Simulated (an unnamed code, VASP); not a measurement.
**Two plane-wave programs on TaAs**

INCAR

```
ALGO = Normal
EDIFF = 1E-6
ENCUT = 500
GGA = PE
GGA_COMPAT = False
ISIF = 2
ISMEAR = 0
LASPH = True
LCHARG = True
LELF = True
LREAL = False
LVHAR = True
LWAVE = False
NBANDS = 15
NELM = 120
PREC = Accurate
SIGMA = 0.05
```

KPOINTS

```
k-points
0
Gamma
  12 12 12
```

POSCAR

```
TaAs
1.0
    0.0000000000      2.6328750318      2.6328750318
    2.6328750318      0.0000000000      2.6328750318
    2.6328750318      2.6328750318      0.0000000000
Ta As
1 1
Direct
    0.5000000000      0.5000000000      0.5000000000
    0.0000000000      0.0000000000      0.0000000000
```

Input for the unnamed code:

```yaml
crystal:
  lattice:
    - [0.0, 2.6328750318, 2.6328750318]
    - [2.6328750318, 0.0, 2.6328750318]
    - [2.6328750318, 2.6328750318, 0.0]
  atoms:
    - { symbol: Ta, position: [0.5, 0.5, 0.5] }
    - { symbol: As, position: [0.0, 0.0, 0.0] }
basis:
  ecutwfc: 420
  ecutrho_ratio: 9
kpoints:
  mp_grid: { grid: [12, 12, 12] }
hamiltonian:
  xc: pbe
scf:
  occupations: { method: gaussian, width: 0.05 }
  initial_density: { chi_scale: 0.3 }
output:
  forces: true
  stress: true
```

Alike in both runs: task single point; functional PBE; k mesh 12 × 12 × 12; occupations gaussian, width 0.05 eV; no spin polarisation.

|  | VASP | unnamed code |
| --- | --- | --- |
| version | VASP 6.6.1 | unnamed code |
| potentials or method | VASP PAW PBE potentials, release 64 (Ta_pv, As) | scalar-relativistic, plane waves, PAW |
| plane-wave cutoff (eV) | 500 | 420 |
| valence electrons in the cell | 16 | 28 |

|  | VASP | unnamed code | unnamed code less VASP |
| --- | --- | --- | --- |
| pressure (GPa) | 0.4 | 0.0 | -0.41 |

With one functional, cell and mesh, what is left measures potentials, basis and numerics. VASP's potentials hold 16 valence electrons a cell and the unnamed code's 28, so a difference there can come from the potentials and not from the codes.

Neither program's run includes spin-orbit coupling.

How long it took:

|  | unnamed code | VASP |
| --- | --- | --- |
| wall time | 2 s | not given |
| run on | 2 threads | 1 core |
| processor | Arm Neoverse V2 | Intel Xeon 8259CL |
| launch command | `dft run input.yaml --threads 2 --pin off --max-ram 2662MiB --backend cpu --events-out ev --progress --plain --runs-dir out` | `mpirun -np 1 vasp_std > vasp.out` |

Each run was timed once on a host shared with other jobs, which can slow it. A time includes anything else that the run computed. The unnamed code was a development build.
